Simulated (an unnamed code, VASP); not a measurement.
One calculation of TiO2, two programs

The input POSCAR:

```
TiO2
1.0
    4.5967496901      0.0000000000      0.0000000000
    0.0000000000      4.5967496901      0.0000000000
    0.0000000000      0.0000000000      2.9536714147
Ti O
2 4
Direct
    0.0000000000      0.0000000000     -0.1523527627
    0.5000000000      0.5000000000      0.5000000000
    0.3046118010      0.3046118010      0.0000000000
    0.1953881990      0.8046118010      0.5000000000
    0.6953881990      0.6953881990      0.0000000000
    0.8046118010      0.1953881990      0.5000000000
```

The input INCAR.step1:

```
SYSTEM = TiO2
  PREC = Accurate
  ENCUT = 520
  ISMEAR = 0
  SIGMA = 0.05
  LREAL = .FALSE.
  LASPH = .TRUE.
  NELM = 100
  NBANDS = 33
  GGA = PE
  ALGO = Normal
  EDIFF = 1E-4
  LWAVE = .TRUE.
  LCHARG = .FALSE.
```

File INCAR.step2:

```
SYSTEM = TiO2
  PREC = Accurate
  ENCUT = 520
  EDIFF = 1E-7
  ISMEAR = 0
  SIGMA = 0.05
  LREAL = .FALSE.
  LASPH = .TRUE.
  NELM = 100
  ALGO = Normal
  ISIF = 2
  LWAVE = .FALSE.
  LCHARG = .FALSE.
  METAGGA = R2SCAN
  LMIXTAU = .TRUE.
  NBANDS = 33
  ISTART = 1
```

Contents of KPOINTS:

```
Automatic mesh
0
G
  6 6 10
  0 0 0
```

Input for the unnamed code:

```yaml
crystal:
  lattice:
    - [4.5967496901, 0.0, 0.0]
    - [0.0, 4.5967496901, 0.0]
    - [0.0, 0.0, 2.9536714147]
  atoms:
    - { symbol: Ti, position: [0.0, 0.0, -0.1523527627] }
    - { symbol: Ti, position: [0.5, 0.5, 0.5] }
    - { symbol: O, position: [0.304611801, 0.304611801, 0.0] }
    - { symbol: O, position: [0.195388199, 0.804611801, 0.5] }
    - { symbol: O, position: [0.695388199, 0.695388199, 0.0] }
    - { symbol: O, position: [0.804611801, 0.195388199, 0.5] }
basis:
  ecutwfc: 500
kpoints:
  mp_grid: { grid: [6, 6, 10] }
hamiltonian:
  xc: r2scan
scf:
  occupations: { method: gaussian, width: 0.05 }
output:
  forces: true
  stress: true
  eigenvalues: true
```

Alike in both runs: task single point; functional r2SCAN; k mesh 6 × 6 × 10; occupations gaussian, width 0.05 eV; no spin polarisation.

|  | VASP | unnamed code |
| --- | --- | --- |
| version | VASP 6.6.1 | unnamed code |
| potentials or method | VASP PAW PBE potentials, release 64 (Ti_sv, O) | scalar-relativistic, plane waves, PAW |
| plane-wave cutoff (eV) | 520 | 500 |
| valence electrons in the cell | 48 | 48 |

|  | VASP | unnamed code | unnamed code less VASP |
| --- | --- | --- | --- |
| gap on the k mesh at the Fermi level (eV) | 2.88 | 2.86 | -0.017 |
| least direct gap on the mesh (eV) | 3.06 | 3.05 | -0.010 |
| pressure (GPa) | 17.9 | 16.2 | -1.72 |
| traceless stress, the component that is largest in VASP (GPa) | -16.70 | -15.84 | +0.855 |
| rms of the force components (eV/Å) | 2.662 | 2.481 | -0.1807 |

VASP's potentials were made for PBE, not for r2SCAN. Atom by atom the forces differ by 0.183 eV/Å (rms over components). With one functional, cell and mesh, what is left measures potentials, basis and numerics.

Cost of the runs:

- unnamed code: 49 s of wall time on 1 thread of an Intel Xeon at 2.5 GHz (Skylake/Cascade Lake), started by `dft run input.yaml --threads 1 --pin off --max-ram 2560MiB --backend cpu --events-out ev --progress --plain --runs-dir out`.

Each time is that of a single run on a shared host, so it is rough. A run may also have computed things that aren't shown. The unnamed code was a development build.
